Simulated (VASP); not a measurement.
# ScAl3As4 (I-42m) in VASP: further runs

Runs on ScAl3As4. Level: PBE. Tasks: relaxation of cell and atoms, single point.

Program: VASP 6.6.1. These are calculated values, not measurements. Logs are shortened: lines on timing, memory, paths and dates and some standing lists are left out, and cuts for length are marked.

## (1) The cell of the first run

It takes space group I-42m (No. 121, tetragonal). The conventional cell has a = 5.350 Å, b = 5.350 Å, c = 10.700 Å, α = 90.00°, β = 90.00°, γ = 90.00°. Sc (site symmetry -42m) has 4 As at 2.32 Å within 3.1 Å. Within 3.0 Å of Al (site symmetry -4) lie 4 As at 2.29 Å. Within 3.1 Å of Al (site symmetry -42m) lie 4 As at 2.38 Å. Within 3.0 Å of As (site symmetry m) lie 3 Al at 2.29 to 2.38 Å and 1 Sc at 2.32 Å.

## (2) Relaxation of cell and atoms, PBE

INCAR reads:

```
SYSTEM = ScAl3As4
PREC = Accurate
ENCUT = 600
EDIFF = 1E-6
ISMEAR = 0
SIGMA = 0.2
LREAL = .False.
LASPH = .True.
NELM = 100
ALGO = Normal
ISIF = 3
LWAVE = .False.
LCHARG = .False.
GGA = PE
IBRION = 2
NSW = 36
EDIFFG = -0.08
```

KPOINTS reads:

```
regular mesh
0
Gamma
  4 4 4
  0 0 0
```

POSCAR reads:

```
ScAl3As4
1.0
   -2.6750000000      2.6750000000      5.3500000000
    2.6750000000     -2.6750000000      5.3500000000
    2.6750000000      2.6750000000     -5.3500000000
Sc Al As
1 3 4
Direct
    0.0000000000      0.0000000000      0.0000000000
    0.2500000000      0.7500000000      0.5000000000
    0.7500000000      0.2500000000      0.5000000000
    0.5000000000      0.5000000000      0.0000000000
    0.3750000000      0.8850000000      0.0000000000
    0.8850000000      0.3750000000      0.0000000000
    0.1150000000      0.1150000000      0.4900000000
    0.6250000000      0.6250000000      0.5100000000
```

Potentials or basis: VASP PAW PBE potentials, release 64 (Sc_sv, Al, As).

On the command line:

```bash
$ cat potpaw_PBE.64/Sc_sv/POTCAR potpaw_PBE.64/Al/POTCAR potpaw_PBE.64/As/POTCAR > POTCAR
$ mpirun -np 1 vasp_std > vasp.out
```

OUTCAR:

```text
SYSTEM = ScAl3As4
   PREC = Accurate
   ENCUT = 600
   EDIFF = 1E-6
   ISMEAR = 0
   LREAL = .False.
   LASPH = .True.
   NELM = 100
   ISIF = 3
   GGA = PE
   IBRION = 2
   NSW = 36
   EDIFFG = -0.08

 ion  position               nearest neighbor table
   1  0.000  0.000  0.000-   5 2.32   6 2.32   8 2.32   7 2.32
   2  0.250  0.750  0.500-   5 2.29   7 2.29   8 2.29   6 2.29
   3  0.750  0.250  0.500-   6 2.29   7 2.29   8 2.29   5 2.29
   4  0.500  0.500  0.000-   8 2.38   5 2.38   6 2.38   7 2.38
   5  0.375  0.885  0.000-   3 2.29   2 2.29   1 2.32   4 2.38
   6  0.885  0.375  0.000-   2 2.29   3 2.29   1 2.32   4 2.38
   7  0.115  0.115  0.490-   2 2.29   3 2.29   1 2.32   4 2.38
   8  0.625  0.625  0.510-   2 2.29   3 2.29   1 2.32   4 2.38

  LATTYP: Found a body centered tetragonal cell.
 ALAT       =     5.3500000000
 C/A-ratio  =     2.0000000000

  Lattice vectors:

 A1 = (  -2.6750000000,   2.6750000000,   5.3500000000)
 A2 = (   2.6750000000,  -2.6750000000,   5.3500000000)
 A3 = (   2.6750000000,   2.6750000000,  -5.3500000000)

Analysis of symmetry for initial positions (statically):
=====================================================================
 Subroutine PRICEL returns:
 Original cell was already a primitive cell.

 Routine SETGRP: Setting up the symmetry group for a
 body centered tetragonal supercell.

 Subroutine GETGRP returns: Found  8 space group operations
 (whereof  8 operations were pure point group operations)
 out of a pool of 16 trial point group operations.

The static configuration has the point symmetry D_2d.

Analysis of symmetry for dynamics (positions and initial velocities):
=====================================================================
 Subroutine PRICEL returns:
 Original cell was already a primitive cell.

 Routine SETGRP: Setting up the symmetry group for a
 body centered tetragonal supercell.

 Subroutine GETGRP returns: Found  8 space group operations
 (whereof  8 operations were pure point group operations)
 out of a pool of 16 trial point group operations.

The dynamic configuration has the point symmetry D_2d.

 Subroutine INISYM returns: Found  8 space group operations
 (whereof  8 operations are pure point group operations),
 and found     1 'primitive' translations

----------------------------------------------------------------------------------------

                                     Primitive cell

  volume of cell :     153.1304

  direct lattice vectors                    reciprocal lattice vectors
    -2.675000000  2.675000000  5.350000000     0.000000000  0.186915888  0.093457944
     2.675000000 -2.675000000  5.350000000     0.186915888  0.000000000  0.093457944
     2.675000000  2.675000000 -5.350000000     0.186915888  0.186915888  0.000000000

  length of vectors
     6.552385062  6.552385062  6.552385062     0.208978316  0.208978316  0.264338984

  position of ions in fractional coordinates (direct lattice)
     0.000000000  0.000000000  0.000000000
     0.250000000  0.750000000  0.500000000
     0.750000000  0.250000000  0.500000000
     0.500000000  0.500000000  0.000000000
     0.375000000  0.885000000  0.000000000
     0.885000000  0.375000000  0.000000000
     0.115000000  0.115000000  0.490000000
     0.625000000  0.625000000  0.510000000

  ion indices of the primitive-cell ions
   primitive index   ion index
                 1           1
                 2           2
                 3           3
                 4           4
                 5           5
                 6           6
                 7           7
                 8           8

----------------------------------------------------------------------------------------

 KPOINTS: regular mesh

Automatic generation of k-mesh.
 Grid dimensions read from file:
 generate k-points for:    4    4    4

 Generating k-lattice:

  Cartesian coordinates                     Fractional coordinates (reciprocal lattice)
     0.000000000  0.046728972  0.023364486     0.250000000  0.000000000  0.000000000
     0.046728972  0.000000000  0.023364486     0.000000000  0.250000000  0.000000000
     0.046728972  0.046728972  0.000000000     0.000000000  0.000000000  0.250000000

  Length of vectors
     0.052244579  0.052244579  0.066084746

  Shift w.r.t. Gamma in fractional coordinates (k-lattice)
     0.000000000  0.000000000  0.000000000

 Subroutine IBZKPT returns following result:
 ===========================================

 Found     13 irreducible k-points:

 Following reciprocal coordinates:
            Coordinates               Weight
  0.000000  0.000000  0.000000      1.000000
  0.250000  0.000000  0.000000      8.000000
  0.500000  0.000000  0.000000      4.000000
  0.250000  0.250000  0.000000      8.000000
  0.500000  0.250000  0.000000     16.000000
 -0.250000  0.250000  0.000000      4.000000
  0.500000  0.500000  0.000000      2.000000
  0.250000  0.250000  0.250000      2.000000
 -0.250000  0.250000  0.250000      4.000000
  0.500000  0.500000  0.250000      4.000000
 -0.250000  0.500000  0.250000      8.000000
 -0.250000 -0.250000  0.250000      2.000000
  0.500000  0.500000  0.500000      1.000000
   k-points           NKPTS =     13   k-points in BZ     NKDIM =     13   number of bands    NBANDS=     25
   number of dos      NEDOS =    301   number of ions     NIONS =      8
   total plane-waves  NPLWV = 157464
   dimension x,y,z NGX =    54 NGY =   54 NGZ =   54
   dimension x,y,z NGXF=   108 NGYF=  108 NGZF=  108
   ions per type =               1   3   4
   NGX,Y,Z   is equivalent  to a cutoff of  13.70, 13.70, 13.70 a.u.
   NGXF,Y,Z  is equivalent  to a cutoff of  27.40, 27.40, 27.40 a.u.
 SYSTEM =  ScAl3As4
   PREC   = accura    normal or accurate (medium, high low for compatibility)
   ISTART =      0    job   : 0-new  1-cont  2-samecut
   ICHARG =      2    charge: 1-file 2-atom 10-const
   ISPIN  =      1    spin polarized calculation?
   LNONCOLLINEAR =      F non collinear calculations
   LSORBIT =      F    spin-orbit coupling
   LASPH  =      T    aspherical Exc in radial PAW
   ENCUT  =  600.0 eV  44.10 Ry    6.64 a.u.  13.09 13.09 13.09*2*pi/ulx,y,z
   NELM   =    100;   NELMIN=  2; NELMDL= -5     # of ELM steps
   EDIFF  = 0.1E-05   stopping-criterion for ELM
   LREAL  =      F    real-space projection
   EDIFFG = -.8E-01   stopping-criterion for IOM
   NSW    =     36    number of steps for IOM
   IBRION =      2    ionic relax: 0-MD 1-quasi-New 2-CG
   NFREE  =      1    steps in history (QN), initial steepest desc. (CG)
   ISIF   =      3    stress and relaxation
   ISYM   =      2    0-nonsym 1-usesym 2-fastsym
   POTIM  = 0.5000    time-step for ionic-motion
   TEBEG  =    0.0;   TEEND  =   0.0 temperature during run
   PSTRESS=    0.0 pullay stress
   NELECT =      40.0000    total number of electrons
   NUPDOWN=      -1.0000    fix difference up-down
   EMIN   =  10.00;   EMAX   =-10.00  energy-range for DOS
   EFERMI =   0.00;   METHOD = LEGACY
   ISMEAR =     0;   SIGMA  =   0.20  broadening in eV -4-tet -1-fermi 0-gaus
   EFERMI_NEDOS =   21; number of points for ismear=-14 and -15
   IALGO  =     38    algorithm
   IMIX   =      4    mixing-type and parameters
     AMIX     =   0.40;   BMIX     =  1.00
     AMIX_MAG =   1.60;   BMIX_MAG =  1.00
  volume/ion in A,a.u.               =      19.14       129.17
  Fermi-wavevector in a.u.,A,eV,Ry     =   1.046504  1.977607 14.900711  1.095171
  Thomas-Fermi vector in A             =   2.181345
   LORBIT       =      0    0 simple, 1 ext, 2 COOP (PROOUT), +10 PAW based schemes
   GGA     = PE    functional components
   LHFCALC =     F    Hartree Fock is set to
   AEXX    =    0.0000 exact exchange contribution
   IVDW    =     0    specifies the selected vdW correction
   LEPSILON=     F    determine dielectric tensor
   LRPA    =     F    only Hartree local field effects (RPA)
 conjugate gradient relaxation of ions
 non-spin polarized calculation
 Gauss-broadening in eV      SIGMA  =   0.20
  energy-cutoff  :      600.00
  volume of cell :      153.13
 maximum number of plane-waves:      5162
 NGX is ok and might be reduce to    54

--------------------------------------- Ionic step        1  -------------------------------------------

 number of electron      39.9999999 magnetization

 Free energy of the ion-electron system (eV)
  ---------------------------------------------------
  ext. energy  EPLUGINS =         0.00000000
  ---------------------------------------------------
  free energy    TOTEN  =       -36.61851517 eV

  energy without entropy =      -36.61851516  energy(sigma->0) =      -36.61851516

 E-fermi :   5.4815     XC(G=0):  -9.8884

 val. band max:        4.6622180828   @ k =  -0.2500   0.5000   0.2500
 cond. band min:       6.2291222976   @ k =   0.0000   0.0000   0.0000
 fundamental gap:      1.5669042148
 Fermi energy:         5.4814578662

 k-point     1 :       0.0000    0.0000    0.0000
  band No.  band energies     occupation
      1     -42.8191      2.00000
      2     -21.6742      2.00000
      3     -21.6742      2.00000
      4     -21.6588      2.00000
      5      -7.3221      2.00000
      6      -4.7996      2.00000
[... 17 lines left out ...]
     24       8.3791      0.00000
     25       8.4025      0.00000

 k-point     2 :       0.2500    0.0000    0.0000
  band No.  band energies     occupation
      1     -42.8191      2.00000
      2     -21.6750      2.00000
      3     -21.6741      2.00000
      4     -21.6589      2.00000
      5      -7.0121      2.00000
      6      -5.2157      2.00000
[... 515 lines left out ...]
 POSITION                                       TOTAL-FORCE (eV/Angst)
 -----------------------------------------------------------------------------------
      0.00000      5.83130      0.00000        -0.000000      0.000000      0.000000
      2.91565     -0.00000      2.93544        -0.000000      0.000000      0.000000
     -0.00000      2.91565      2.93544        -0.000000     -0.000000      0.000000
      2.91565      2.91565      0.00000        -0.000000     -0.000000      0.000000
      1.42007     -1.42007      7.40263        -0.247177      0.247177     -0.087045
     -1.42007      1.42007      7.40263         0.247177     -0.247177     -0.087045
      1.49558      1.49558     -1.53174         0.247177      0.247177      0.087045
      1.42007      1.42007      4.33914        -0.247177     -0.247177      0.087045
 -----------------------------------------------------------------------------------
    total drift:                               -0.000000     -0.000000      0.000001

  FREE ENERGIE OF THE ION-ELECTRON SYSTEM (eV)
  ---------------------------------------------------
  free  energy   TOTEN  =       -40.4346426810 eV

  energy  without entropy=      -40.4346426805  energy(sigma->0) =      -40.43464268

--------------------------------------- Ionic step        6  -------------------------------------------

 number of electron      40.0000000 magnetization

 Free energy of the ion-electron system (eV)
  ---------------------------------------------------
  ext. energy  EPLUGINS =         0.00000000
  ---------------------------------------------------
  free energy    TOTEN  =       -40.46195737 eV

  energy without entropy =      -40.46195737  energy(sigma->0) =      -40.46195737

 E-fermi :   3.5501     XC(G=0):  -8.8427

 val. band max:        2.7455467095   @ k =   0.0000   0.0000   0.0000
 cond. band min:       4.3208948816   @ k =   0.5000   0.5000   0.5000
 fundamental gap:      1.5753481721
 Fermi energy:         3.5500747265

 k-point     1 :       0.0000    0.0000    0.0000
  band No.  band energies     occupation
      1     -46.2382      2.00000
      2     -24.8872      2.00000
      3     -24.8872      2.00000
      4     -24.8642      2.00000
      5      -8.1209      2.00000
      6      -6.4769      2.00000
[... 17 lines left out ...]
     24       5.5503      0.00000
     25       5.7550      0.00000

 k-point     2 :       0.2500    0.0000    0.0000
  band No.  band energies     occupation
      1     -46.2382      2.00000
      2     -24.8874      2.00000
      3     -24.8872      2.00000
      4     -24.8642      2.00000
      5      -7.9041      2.00000
      6      -6.6860      2.00000
[... 338 lines left out ...]
 VOLUME and BASIS-vectors are now :
 -----------------------------------------------------------------------------
  energy-cutoff  :      600.00
  volume of cell :      197.92
      direct lattice vectors                 reciprocal lattice vectors
    -2.904698586  2.904698586  5.864312679     0.000000000  0.172134900  0.085261484
     2.904698586 -2.904698586  5.864312679     0.172134900  0.000000000  0.085261484
     2.904698586  2.904698586 -5.864312679     0.172134900  0.172134900  0.000000000

 POSITION                                       TOTAL-FORCE (eV/Angst)
 -----------------------------------------------------------------------------------
      0.00000     -0.00000      0.00000         0.000000     -0.000000     -0.000000
      2.90470     -0.00000      2.93216         0.000000     -0.000000     -0.000000
     -0.00000      2.90470      2.93216         0.000000     -0.000000     -0.000000
      0.00000      0.00000      5.86431         0.000000     -0.000000     -0.000000
      1.38669     -1.38669      7.38609         0.003756     -0.003756     -0.008999
     -1.38669      1.38669      7.38609        -0.003756      0.003756     -0.008999
      1.51801      1.51801     -1.52178        -0.003756     -0.003756      0.008999
      1.38669      1.38669      4.34253         0.003756      0.003756      0.008999
 -----------------------------------------------------------------------------------
    total drift:                               -0.000000     -0.000000      0.000001

  FREE ENERGIE OF THE ION-ELECTRON SYSTEM (eV)
  ---------------------------------------------------
  free  energy   TOTEN  =       -40.4619573719 eV

  energy  without entropy=      -40.4619573706  energy(sigma->0) =      -40.46195737

 reached required accuracy - stopping structural energy minimisation
```

Run time: 12 min. Hardware: 1 thread of Intel Xeon Platinum 8259CL at 2.50GHz (Skylake/Cascade Lake), shared host; peak memory 0.46 GiB.

Results:

```
Free energy                           : -40.4620 eV
Relaxed volume                        : 24.74 Å³/atom
Relaxed cell                          : a = 7.160 Å, b = 7.160 Å, c = 7.160 Å, α = 132.13°, β = 132.13°, γ = 70.02°
Space group after relaxing (to 0.1 Å) : I-42m (No. 121)
Energy gained by relaxing             : 480.4 meV/atom
Ionic steps                           : 6
Pressure after relaxing               : 0.4 GPa
Largest force after relaxing          : 0.010 eV/Å
Band gap on the k mesh                : 1.58 eV (least direct gap 1.72 eV)
```

Forces on the atoms (eV/Å):
```
Sc   0.000  0.000  0.000
Al   0.000  0.000  0.000
Al   0.000  0.000  0.000
Al   0.000  0.000  0.000
As   0.004 -0.004 -0.009
As  -0.004  0.004 -0.009
As  -0.004 -0.004  0.009
As   0.004  0.004  0.009
```

The path:
| step | energy change (eV) | largest force (eV/Å) | pressure (GPa) | volume (Å³) |
| --- | --- | --- | --- | --- |
| 1 | 0.0000 | 2.1833 | 29.37 | 153.13 |
| 2 | -2.4071 | 0.2452 | -8.32 | 244.78 |
| 3 | -3.7688 | 0.5442 | -0.56 | 201.75 |
| 4 | -3.7691 | 0.5634 | -0.26 | 200.69 |
| 5 | -3.8161 | 0.3602 | -0.04 | 199.63 |
| 6 | -3.8434 | 0.0104 | 0.40 | 197.92 |

Final structure:
```yaml
crystal:
  lattice:
    - [-2.90470, 2.90470, 5.86431]
    - [2.90470, -2.90470, 5.86431]
    - [2.90470, 2.90470, -5.86431]
  atoms:
    - { symbol: Sc, position: [0.00000, 0.00000, 0.00000] }
    - { symbol: Al, position: [0.25000, 0.75000, 0.50000] }
    - { symbol: Al, position: [0.75000, 0.25000, 0.50000] }
    - { symbol: Al, position: [0.50000, 0.50000, 0.00000] }
    - { symbol: As, position: [0.39105, 0.86845, 0.00000] }
    - { symbol: As, position: [0.86845, 0.39105, 0.00000] }
    - { symbol: As, position: [0.13155, 0.13155, 0.52261] }
    - { symbol: As, position: [0.60895, 0.60895, 0.47739] }
```

Levels at points of the mesh, in eV from the valence-band top:
| k point | band 17 | band 18 | band 19 | band 20 | band 21 | band 22 | band 23 | band 24 |
| --- | --- | --- | --- | --- | --- | --- | --- | --- |
| (0.00, 0.00, 0.00) | -1.09 | -0.07 | 0.00 | 0.00 | 1.72 | 1.74 | 2.47 | 2.80 |
| (0.50, 0.00, 0.00) | -0.96 | -0.64 | -0.33 | -0.27 | 2.21 | 2.61 | 2.73 | 2.77 |
| (0.50, 0.50, 0.00) | -0.46 | -0.44 | -0.21 | -0.13 | 2.16 | 2.20 | 2.58 | 2.80 |
| (0.50, 0.50, 0.50) | -1.11 | -1.11 | -0.33 | -0.33 | 1.58 | 1.85 | 2.00 | 2.00 |

Caveat: the volume moved by over 15 % at a fixed basis, so the end points are rough. A k mesh can miss the band edges.

## (3) Single point, PBE

This run uses another cell than the first one, of 24.60 Å³/atom.

INCAR reads:

```
  ALGO = Normal
  EDIFF = 1E-6
  ENCUT = 500
  GGA = PE
  GGA_COMPAT = F
  ISIF = 2
  ISMEAR = 0
  LASPH = T
  LCHARG = F
  LREAL = F
  LWAVE = F
  NBANDS = 30
  NELM = 120
  PREC = Accurate
  SIGMA = 0.1
```

KPOINTS reads:

```
k-points
0
Gamma
  4 4 4
```

POSCAR reads:

```
ScAl3As4
1.0
   -2.9092911069      2.9092911069      5.8121120953
    2.9092911069     -2.9092911069      5.8121120953
    2.9092911069      2.9092911069     -5.8121120953
Sc Al As
1 3 4
Direct
    0.0000000000      0.0000000000      0.0000000000
    0.2500000000      0.7500000000      0.5000000000
    0.7500000000      0.2500000000      0.5000000000
    0.5000000000      0.5000000000      0.0000000000
    0.3907426685      0.8683771232      0.0000000000
    0.8683771232      0.3907426685      0.0000000000
    0.1316228768      0.1316228768      0.5223655452
    0.6092573315      0.6092573315      0.4776344548
```

Potentials or basis: VASP PAW PBE potentials, release 64 (Sc_sv, Al, As).

On the command line:

```bash
$ cat potpaw_PBE.64/Sc_sv/POTCAR potpaw_PBE.64/Al/POTCAR potpaw_PBE.64/As/POTCAR > POTCAR
$ mpirun -np 1 vasp_std > vasp.out
```

Run time: 2.5 min. Hardware: 1 thread of Intel Xeon 8481C, shared host; peak memory 0.41 GiB.

It converged, with:

| Quantity | Value |
| --- | --- |
| Free energy | -40.4610 eV |
| Pressure | 0.8 GPa |
| Largest force | 0.016 eV/Å |
| Band gap on the k mesh | 1.61 eV (least direct gap 1.72 eV) |

Forces on the atoms (eV/Å):
```
Sc   0.000  0.000  0.000
Al   0.000  0.000  0.000
Al   0.000  0.000  0.000
Al   0.000  0.000  0.000
As  -0.011  0.011  0.005
As   0.011 -0.011  0.005
As   0.011  0.011 -0.005
As  -0.011 -0.011 -0.005
```

Levels at points of the mesh, in eV from the valence-band top:
```
           k point  band 18  band 19  band 20  band 21  band 22  band 23
(0.00, 0.00, 0.00)    -0.04     0.00     0.00     1.72     1.74     2.52
(0.50, 0.00, 0.00)    -0.61    -0.33    -0.24     2.23     2.64     2.77
(0.50, 0.50, 0.00)    -0.40    -0.21    -0.15     2.17     2.23     2.60
(0.50, 0.50, 0.50)    -1.12    -0.34    -0.34     1.61     1.86     2.01
```

A k mesh can miss the band edges.
